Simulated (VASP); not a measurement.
Wanted: the native input for a VASP 6.6.1 run.

| Property | Result |
| --- | --- |
| Task | single point |
| Functional | LDA |
| Potentials or basis | VASP PAW LDA potentials, release 64 (Co, O) |
| Cutoff | 600 eV |
| k mesh | 9 × 9 × 9 |
| Occupations | methfessel-paxton, width 0.1 eV |
| Spin | collinear spin, ferromagnetic start |
| Starting moments | [2.5, 0.0] μB |
| Dipole correction | no |
| Further INCAR settings | ALGO = Normal; EDIFF = 1e-06; NBANDS = 18 |

The structure of CoO lies in POSCAR:

```
CoO
1.0
    1.5054700000      0.8691830000      2.4399270000
   -1.5054700000      0.8691830000      2.4399270000
    0.0000000000     -1.7383660000      2.4399270000
Co O
1 1
Direct
    0.0000000000      0.0000000000      0.0000000000
    0.5000000000      0.5000000000      0.5000000000
```

The input as run:

INCAR

```
SYSTEM = CoO
PREC = Accurate ; ENCUT = 600
EDIFF = 1E-6 ; ISMEAR = 1
SIGMA = 0.1 ; LREAL = .FALSE.
LASPH = .TRUE. ; NELM = 200
ALGO = Normal ; ISIF = 2
LWAVE = .FALSE. ; LCHARG = .TRUE.
ISPIN = 2 ; MAGMOM = 2.5 0
LORBIT = 11 ; LMAXMIX = 4
LELF = .TRUE. ; LVHAR = .TRUE.
NBANDS = 18 ; GGA_COMPAT = .FALSE.
```

KPOINTS

```
regular mesh
0
G
  9 9 9
  0 0 0
```

Potentials or basis: VASP PAW LDA potentials, release 64 (Co, O).

Command:

```sh
$ cat potpaw_LDA.64/Co/POTCAR potpaw_LDA.64/O/POTCAR > POTCAR
$ mpirun -np 1 vasp_std > vasp.out
```

It gave:

```json
{
  "Pressure": "-20.0 GPa",
  "Net moment": "2.73 μB per cell",
  "Site moments": "Co +2.38; O +0.29 μB",
  "Valence electrons inside the program's atomic spheres": "Co 7.86; O 4.93"
}
```

Caveat: the cell stands under tension; a cell with one magnetic atom can't hold antiferromagnetic order, which such compounds often take.

It took 56 s on 1 thread of Intel Xeon 8481C, with other jobs on the host, peak memory 0.17 GiB.
